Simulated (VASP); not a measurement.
# EuSb (F-43m) in VASP: notebook, part 3 of 3

VASP 6.6.1. The steps go on from the part before.

### 4 Single point, PBE, collinear spin, ferromagnetic start

This run uses another cell than the first one, of 46.38 Å³/atom, 1.164 times its volume.

File INCAR:

```
PREC = Accurate
ENCUT = 520
EDIFF = 1E-7
ISMEAR = 0
SIGMA = 0.05
LREAL = False
LASPH = True
NELM = 150
ALGO = Normal
ISIF = 2
LWAVE = False
LCHARG = False
ISPIN = 2
MAGMOM = 7.14 0
LORBIT = 11
LMAXMIX = 6
GGA = PE
NBANDS = 22
```

File KPOINTS:

```
regular mesh
0
Gamma
  6 6 6
```

File POSCAR:

```
EuSb
1.0
    0.0000000000      3.5930131511      3.5930131511
    3.5930131511      0.0000000000      3.5930131511
    3.5930131511      3.5930131511      0.0000000000
Eu Sb
1 1
Direct
    0.0000000000      0.0000000000      0.0000000000
    0.2500000000      0.2500000000      0.2500000000
```

Potentials or basis: VASP PAW PBE potentials, release 64 (Eu, Sb).

Run with:

```console
cat potpaw_PBE.64/Eu/POTCAR potpaw_PBE.64/Sb/POTCAR > POTCAR
mpirun -np 1 vasp_std > vasp.out
```

OUTCAR:

```text
PREC = Accurate
   ENCUT = 520
   EDIFF = 1E-7
   ISMEAR = 0
   LREAL = False
   LASPH = True
   NELM = 150
   ISIF = 2
   ISPIN = 2
   LORBIT = 11
   GGA = PE

 ion  position               nearest neighbor table
   1  0.000  0.000  0.000-   2 3.11   2 3.11   2 3.11   2 3.11
   2  0.250  0.250  0.250-   1 3.11   1 3.11   1 3.11   1 3.11

  LATTYP: Found a face centered cubic cell.
 ALAT       =     7.1860263022

  Lattice vectors:

 A1 = (   0.0000000000,   3.5930131511,   3.5930131511)
 A2 = (   3.5930131511,   0.0000000000,   3.5930131511)
 A3 = (   3.5930131511,   3.5930131511,   0.0000000000)

Analysis of symmetry for initial positions (statically):
=====================================================================
 Subroutine PRICEL returns:
 Original cell was already a primitive cell.

 Routine SETGRP: Setting up the symmetry group for a
 face centered cubic supercell.

 Subroutine GETGRP returns: Found 24 space group operations
 (whereof 24 operations were pure point group operations)
 out of a pool of 48 trial point group operations.

The static configuration has the point symmetry T_d .

Analysis of symmetry for dynamics (positions and initial velocities):
=====================================================================
 Subroutine PRICEL returns:
 Original cell was already a primitive cell.

 Routine SETGRP: Setting up the symmetry group for a
 face centered cubic supercell.

 Subroutine GETGRP returns: Found 24 space group operations
 (whereof 24 operations were pure point group operations)
 out of a pool of 48 trial point group operations.

The dynamic configuration has the point symmetry T_d .

Analysis of structural, dynamic, and magnetic symmetry:
=====================================================================
 Subroutine PRICEL returns:
 Original cell was already a primitive cell.

 Routine SETGRP: Setting up the symmetry group for a
 face centered cubic supercell.

 Subroutine GETGRP returns: Found 24 space group operations
 (whereof 24 operations were pure point group operations)
 out of a pool of 48 trial point group operations.

The overall configuration has the point symmetry T_d .

 Subroutine INISYM returns: Found 24 space group operations
 (whereof 24 operations are pure point group operations),
 and found     1 'primitive' translations

----------------------------------------------------------------------------------------

                                     Primitive cell

  volume of cell :      92.7698

  direct lattice vectors                    reciprocal lattice vectors
     0.000000000  3.593013151  3.593013151    -0.139158967  0.139158967  0.139158967
     3.593013151  0.000000000  3.593013151     0.139158967 -0.139158967  0.139158967
     3.593013151  3.593013151  0.000000000     0.139158967  0.139158967 -0.139158967

  length of vectors
     5.081287928  5.081287928  5.081287928     0.241030402  0.241030402  0.241030402

  position of ions in fractional coordinates (direct lattice)
     0.000000000  0.000000000  0.000000000
     0.250000000  0.250000000  0.250000000

  ion indices of the primitive-cell ions
   primitive index   ion index
[... 57 lines left out ...]
   ISTART =      0    job   : 0-new  1-cont  2-samecut
   ICHARG =      2    charge: 1-file 2-atom 10-const
   ISPIN  =      2    spin polarized calculation?
   LNONCOLLINEAR =      F non collinear calculations
   LSORBIT =      F    spin-orbit coupling
   LASPH  =      T    aspherical Exc in radial PAW
   ENCUT  =  520.0 eV  38.22 Ry    6.18 a.u.   9.45  9.45  9.45*2*pi/ulx,y,z
   NELM   =    150;   NELMIN=  2; NELMDL= -5     # of ELM steps
   EDIFF  = 0.1E-06   stopping-criterion for ELM
   LREAL  =      F    real-space projection
   EDIFFG = 0.1E-05   stopping-criterion for IOM
   NSW    =      0    number of steps for IOM
   IBRION =     -1    ionic relax: 0-MD 1-quasi-New 2-CG
   NFREE  =      0    steps in history (QN), initial steepest desc. (CG)
   ISIF   =      2    stress and relaxation
   ISYM   =      2    0-nonsym 1-usesym 2-fastsym
   POTIM  = 0.5000    time-step for ionic-motion
   TEBEG  =    0.0;   TEEND  =   0.0 temperature during run
   PSTRESS=    0.0 pullay stress
   NELECT =      22.0000    total number of electrons
   NUPDOWN=      -1.0000    fix difference up-down
   EMIN   =  10.00;   EMAX   =-10.00  energy-range for DOS
   EFERMI =   0.00;   METHOD = LEGACY
   ISMEAR =     0;   SIGMA  =   0.05  broadening in eV -4-tet -1-fermi 0-gaus
   EFERMI_NEDOS =   21; number of points for ismear=-14 and -15
   IALGO  =     38    algorithm
   IMIX   =      4    mixing-type and parameters
     AMIX     =   0.40;   BMIX     =  1.00
     AMIX_MAG =   1.60;   BMIX_MAG =  1.00
  volume/ion in A,a.u.               =      46.38       313.02
  Fermi-wavevector in a.u.,A,eV,Ry     =   1.013321  1.914898 13.970719  1.026819
  Thomas-Fermi vector in A             =   2.146483
   LORBIT       =     11    0 simple, 1 ext, 2 COOP (PROOUT), +10 PAW based schemes
   GGA     = PE    functional components
   LHFCALC =     F    Hartree Fock is set to
   AEXX    =    0.0000 exact exchange contribution
   IVDW    =     0    specifies the selected vdW correction
   LEPSILON=     F    determine dielectric tensor
   LRPA    =     F    only Hartree local field effects (RPA)
 spin polarized calculation
 Gauss-broadening in eV      SIGMA  =   0.05
  energy-cutoff  :      520.00
  volume of cell :       92.77
 maximum number of plane-waves:      2529
 NGX is ok and might be reduce to    40
   NGX = 19   NGY = 19   NGZ = 19

 number of electron      22.0000003 magnetization       5.9999189

 Free energy of the ion-electron system (eV)
  ---------------------------------------------------
  ext. energy  EPLUGINS =         0.00000000
  ---------------------------------------------------
  free energy    TOTEN  =       -16.28400409 eV

  energy without entropy =      -16.27696209  energy(sigma->0) =      -16.28048309

 E-fermi :   1.2977     XC(G=0):  -7.7843

 val. band max:        1.2872515215   @ k =   0.3333   0.0000   0.0000
 cond. band min:       1.3001953343   @ k =  -0.1667   0.1667   0.0000
 fundamental gap:      0.0129438128
 Fermi energy:         1.2976650325

 spin component 1

 k-point     1 :       0.0000    0.0000    0.0000
  band No.  band energies     occupation
      1     -39.8883      1.00000
      2     -18.5541      1.00000
      3     -18.5541      1.00000
      4     -18.5541      1.00000
      5      -6.5562      1.00000
      6       0.6278      1.00000
[... 389 lines left out ...]
     21       8.5775      0.00000
     22       8.8692      0.00000
 Fermi energy:         1.2976650325

 spin component 2

 k-point     1 :       0.0000    0.0000    0.0000
  band No.  band energies     occupation
      1     -36.9090      1.00000
      2     -16.4376      1.00000
      3     -16.4376      1.00000
      4     -16.4376      1.00000
      5      -6.8507      1.00000
      6       0.7141      1.00000
[... 389 lines left out ...]
     21       9.1024      0.00000
     22       9.2891      0.00000

------------------------ aborting loop because EDIFF is reached ----------------------------------------

  FORCE on cell =-STRESS in cart. coord.  units (eV):
  Direction    XX          YY          ZZ          XY          YZ          ZX
  --------------------------------------------------------------------------------------
  -------------------------------------------------------------------------------------
  Total        0.3895362      0.3895362      0.3895362      0.0000000      0.0000000     -0.0000000
  in kB        6.7274734      6.7274734      6.7274734      0.0000000      0.0000000     -0.0000000
  external PRESSURE =       6.7274734 kB  Pullay stress =       0.0000000 kB

 VOLUME and BASIS-vectors are now :
 -----------------------------------------------------------------------------
  energy-cutoff  :      520.00
  volume of cell :       92.77
      direct lattice vectors                 reciprocal lattice vectors
     0.000000000  3.593013151  3.593013151    -0.139158967  0.139158967  0.139158967
     3.593013151  0.000000000  3.593013151     0.139158967 -0.139158967  0.139158967
     3.593013151  3.593013151  0.000000000     0.139158967  0.139158967 -0.139158967

 POSITION                                       TOTAL-FORCE (eV/Angst)
 -----------------------------------------------------------------------------------
      0.00000      0.00000      0.00000         0.000000      0.000000      0.000000
      1.79651      1.79651      1.79651        -0.000000     -0.000000     -0.000000
 -----------------------------------------------------------------------------------
    total drift:                                0.000000      0.000000      0.000000

  FREE ENERGIE OF THE ION-ELECTRON SYSTEM (eV)
  ---------------------------------------------------
  free  energy   TOTEN  =       -16.2840040938 eV

  energy  without entropy=      -16.2769620878  energy(sigma->0) =      -16.28048309

 total charge

# of ion       s       p       d       f       tot
--------------------------------------------------
    1        2.057   5.725   0.348   6.528  14.658
    2        1.140   1.384   0.004   0.000   2.528
--------------------------------------------------
tot          3.197   7.109   0.352   6.528  17.185

 magnetization (x)

# of ion       s       p       d       f       tot
--------------------------------------------------
    1       -0.006  -0.129   0.021   6.496   6.382
    2       -0.006  -0.250   0.001   0.000  -0.255
--------------------------------------------------
tot         -0.012  -0.379   0.022   6.496   6.127
```

OSZICAR:

```text
N       E                     dE             d eps       ncg     rms          rms(c)
DAV:   1     0.151956756300E+03    0.15196E+03   -0.76865E+03  1724   0.319E+03
DAV:   2     0.197532369433E+02   -0.13220E+03   -0.11639E+03  1942   0.326E+02
DAV:   3    -0.104475598438E+02   -0.30201E+02   -0.29648E+02  2084   0.118E+02
[... 17 lines left out ...]
DAV:  21    -0.162840031972E+02   -0.17786E-05   -0.14853E-06  2410   0.122E-02    0.149E-02
DAV:  22    -0.162840038283E+02   -0.63108E-06   -0.33106E-07  1950   0.159E-02    0.545E-03
DAV:  23    -0.162840036915E+02    0.13684E-06   -0.66701E-07  2060   0.932E-03    0.964E-03
DAV:  24    -0.162840038696E+02   -0.17810E-06   -0.57138E-08  1624   0.316E-03    0.691E-03
DAV:  25    -0.162840040766E+02   -0.20701E-06   -0.80720E-08  1260   0.341E-03    0.220E-03
DAV:  26    -0.162840040938E+02   -0.17164E-07   -0.26976E-08   924   0.250E-03
   1 F= -.16284004E+02 E0= -.16280483E+02  d E =-.704201E-02  mag=     5.9999
```

Wall time 2.5 min (1 thread of Intel Xeon Platinum 8259CL at 2.50GHz (Skylake/Cascade Lake), shared host); peak memory 0.33 GiB.

Results:

| Quantity | Value |
| --- | --- |
| Free energy | -16.2840 eV |
| Pressure | 0.7 GPa |
| Band gap on the k mesh | zero (filled and empty bands overlap) |
| Net moment | 6.00 μB per cell |
| Site moments | Eu +6.38; Sb -0.26 μB |
| Valence electrons inside the program's atomic spheres | Eu 14.66; Sb 2.53 |

Levels at points of the mesh, in eV from the Fermi level:
Spin up:
```
           k point  band 10  band 11  band 12  band 13  band 14  band 15  band 16  band 17  band 18  band 19
(0.00, 0.00, 0.00)    -0.29    -0.29    -0.29    -0.13    -0.13    -0.13     2.48     3.08     3.08     6.20
(0.50, 0.00, 0.00)    -0.34    -0.32    -0.32    -0.29     0.00     0.00     3.03     3.35     3.35     4.44
(0.50, 0.50, 0.00)    -0.34    -0.33    -0.32    -0.32     0.27     0.27     1.66     2.85     3.78     3.92
```
Spin down:
| k point | band 6 | band 7 | band 8 | band 9 | band 10 | band 11 |
| --- | --- | --- | --- | --- | --- | --- |
| (0.00, 0.00, 0.00) | -0.58 | -0.58 | -0.58 | 2.34 | 3.65 | 3.65 |
| (0.50, 0.00, 0.00) | -1.55 | -0.38 | -0.38 | 3.35 | 3.77 | 3.77 |
| (0.50, 0.50, 0.00) | -1.79 | -0.12 | -0.12 | 1.95 | 3.16 | 4.19 |

Caveat: spin-orbit coupling is left out, which moves the levels of the heavy elements; a cell with one magnetic atom can't hold antiferromagnetic order, which such compounds often take; without U or exact exchange the f levels are misplaced, which can close gaps and shift moments and volumes.

### 5 Single point, PBE, collinear spin, ferromagnetic start

This run uses another cell than the first one, of 47.97 Å³/atom, 1.204 times its volume.

File INCAR:

```
  ALGO = Normal
  EDIFF = 1E-7
  ENCUT = 520
  GGA = PE
  ISIF = 2
  ISMEAR = 0
  ISPIN = 2
  LASPH = T
  LCHARG = F
  LMAXMIX = 6
  LORBIT = 11
  LREAL = F
  LWAVE = F
  MAGMOM = 7.21 0
  NBANDS = 22
  NELM = 150
  PREC = Accurate
  SIGMA = 0.05
```

File KPOINTS:

```
k-points
0
Gamma
  6 6 6
```

File POSCAR:

```
EuSb
1.0
    0.0000000000      3.6334639608      3.6334639608
    3.6334639608      0.0000000000      3.6334639608
    3.6334639608      3.6334639608      0.0000000000
Eu Sb
1 1
Direct
    0.0000000000      0.0000000000      0.0000000000
    0.2500000000      0.2500000000      0.2500000000
```

Run with:

```console
cat potpaw_PBE.64/Eu/POTCAR potpaw_PBE.64/Sb/POTCAR > POTCAR
mpirun -np 1 vasp_std > vasp.out
```

It took 4.2 min on 1 thread of Intel Xeon Platinum 8259CL at 2.50GHz (Skylake/Cascade Lake), shared host; peak memory 0.33 GiB.

The run converged. Its results:

```
Free energy                                           : -16.2901 eV
Pressure                                              : -0.1 GPa
Band gap on the k mesh                                : zero (filled and empty bands overlap)
Net moment                                            : 6.00 μB per cell
Site moments                                          : Eu +6.39; Sb -0.26 μB
Valence electrons inside the program's atomic spheres : Eu 14.65; Sb 2.51
```

Levels at points of the mesh, in eV from the Fermi level:
Spin up:
| k point | band 12 | band 13 | band 14 | band 15 | band 16 | band 17 |
| --- | --- | --- | --- | --- | --- | --- |
| (0.00, 0.00, 0.00) | -0.29 | -0.12 | -0.12 | -0.12 | 2.38 | 3.05 |
| (0.50, 0.00, 0.00) | -0.32 | -0.29 | 0.01 | 0.01 | 2.99 | 3.31 |
| (0.50, 0.50, 0.00) | -0.32 | -0.32 | 0.25 | 0.25 | 1.69 | 2.80 |
Spin down:
```csv
k point,band 4,band 5,band 6,band 7,band 8,band 9,band 10,band 11,band 12,band 13
"(0.00, 0.00, 0.00)",-17.76,-8.10,-0.56,-0.56,-0.56,2.27,3.63,3.63,4.29,4.29
"(0.50, 0.00, 0.00)",-17.77,-7.67,-1.52,-0.36,-0.36,3.32,3.75,3.75,3.84,4.24
"(0.50, 0.50, 0.00)",-17.78,-7.52,-1.74,-0.14,-0.14,1.97,3.12,4.19,4.19,4.26
```

Caveat: spin-orbit coupling is left out, which moves the levels of the heavy elements; a cell with one magnetic atom can't hold antiferromagnetic order, which such compounds often take; without U or exact exchange the f levels are misplaced, which can close gaps and shift moments and volumes. The state reached can hang on the start; a lower one may exist.

### 6 The runs side by side

| cell | gap on the mesh (eV) | pressure (GPa) | moment (μB) |
| --- | --- | --- | --- |
| a = 4.831 Å, angles 60.0°, 2 atoms | none | 5.8 | 6.05 |
| a = 4.893 Å, angles 60.0°, 2 atoms | none | 4.2 | 6.01 |
| a = 5.081 Å, angles 60.0°, 2 atoms | none | 0.7 | 6.00 |
| a = 5.138 Å, angles 60.0°, 2 atoms | none | -0.1 | 6.00 |

Alike in all rows: task single point; level PBE; potentials or basis VASP PAW PBE potentials, release 64 (Eu, Sb); spin collinear, ferromagnetic start; k mesh 6 × 6 × 6; cutoff (eV) 520; smearing gaussian 0.05 eV.

Caveats: spin-orbit coupling is left out, which moves the levels of the heavy elements; a cell with one magnetic atom can't hold antiferromagnetic order, which such compounds often take; without U or exact exchange the f levels are misplaced, which can close gaps and shift moments and volumes.

Total energies depend on the potentials used, so only differences within one code and one set of settings carry meaning.
